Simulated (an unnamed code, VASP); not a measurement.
MgO: VASP beside the unnamed code

```xyz
2
Lattice="0.0000 2.1633 2.1633 2.1633 0.0000 2.1633 2.1633 2.1633 0.0000" Properties=species:S:1:pos:R:3 pbc="T T T"
Mg    0.0000    0.0000    0.0000
O     2.1633    2.1633    2.1633
```

Alike in both runs: task single point; functional PBE; k mesh 8 × 8 × 8; no spin polarisation.

```csv
,VASP,unnamed code
version,VASP 6.6.1,unnamed code
potentials or method,"VASP PAW PBE potentials, release 64 (Mg_sv, O), cutoff 840 eV","plane waves, PAW"
occupations,"gaussian, width 0.01 eV",fixed
valence electrons in the cell,16,16
```

```tsv
	VASP	unnamed code	unnamed code less VASP
pressure (GPa)	-6.9	-6.8	+0.05
```
